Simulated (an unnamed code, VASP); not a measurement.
## In3Se: VASP beside the unnamed code

Contents of INCAR:

```
SYSTEM = In3Se
ALGO = Normal
EDIFF = 1E-7
ENCUT = 520
GGA = PE
ISIF = 2
ISMEAR = 0
LASPH = .TRUE.
LCHARG = .FALSE.
LREAL = .FALSE.
LWAVE = .FALSE.
NBANDS = 30
NELM = 100
PREC = Accurate
SIGMA = 0.1
```

The input KPOINTS:

```
k-points
0
G
  14 14 14
  0 0 0
```

File POSCAR:

```
In3Se
1.0
    4.8037580000      0.0000000000      0.0000000000
    0.0000000000      4.8037580000      0.0000000000
    0.0000000000      0.0000000000      4.8037580000
In Se
3 1
Direct
    0.0000000000      0.5000000000      0.5000000000
    0.5000000000      0.0000000000      0.5000000000
    0.5000000000      0.5000000000      0.0000000000
    0.0000000000      0.0000000000      0.0000000000
```

Input for the unnamed code:

```yaml
crystal:
  lattice:
    - [4.803758, 0.0, 0.0]
    - [0.0, 4.803758, 0.0]
    - [0.0, 0.0, 4.803758]
  atoms:
    - { symbol: In, position: [0.0, 0.5, 0.5] }
    - { symbol: In, position: [0.5, 0.0, 0.5] }
    - { symbol: In, position: [0.5, 0.5, 0.0] }
    - { symbol: Se, position: [0.0, 0.0, 0.0] }
basis:
  ecutwfc: 420
kpoints:
  mp_grid: { grid: [14, 14, 14] }
hamiltonian:
  xc: pbe
scf:
  occupations: { method: gaussian, width: 0.1 }
output:
  forces: true
  stress: true
  eigenvalues: true
```

Alike in both runs: task single point; functional PBE; k mesh 14 × 14 × 14; occupations gaussian, width 0.1 eV; no spin polarisation.

```csv
,VASP,unnamed code
version,VASP 6.6.1,unnamed code
potentials or method,"VASP PAW PBE potentials, release 64 (In_d, Se)","scalar-relativistic, plane waves, PAW"
plane-wave cutoff (eV),520,420
valence electrons in the cell,45,55
```

|  | VASP | unnamed code | unnamed code less VASP |
| --- | --- | --- | --- |
| gap on the k mesh at the Fermi level (eV) | none | none | - |
| pressure (GPa) | -0.3 | -0.3 | +0.02 |

A gap of «none» marks a metal or a gap that the smearing closes. VASP's potentials hold 45 valence electrons a cell and the unnamed code's 55, so a difference there can come from the potentials and not from the codes.

Cost of the runs:

- unnamed code: 21 s of wall time on 1 thread of an Intel Xeon Platinum 8488C (Sapphire Rapids), started by `dft run input.yaml --threads 1 --pin off --max-ram 2560MiB --backend cpu --events-out ev --progress --plain --runs-dir out`.

Each time is that of a single run on a shared host, so it is rough. A time includes anything else that the run computed. The unnamed code was a development build. These times show the scale of the cost.
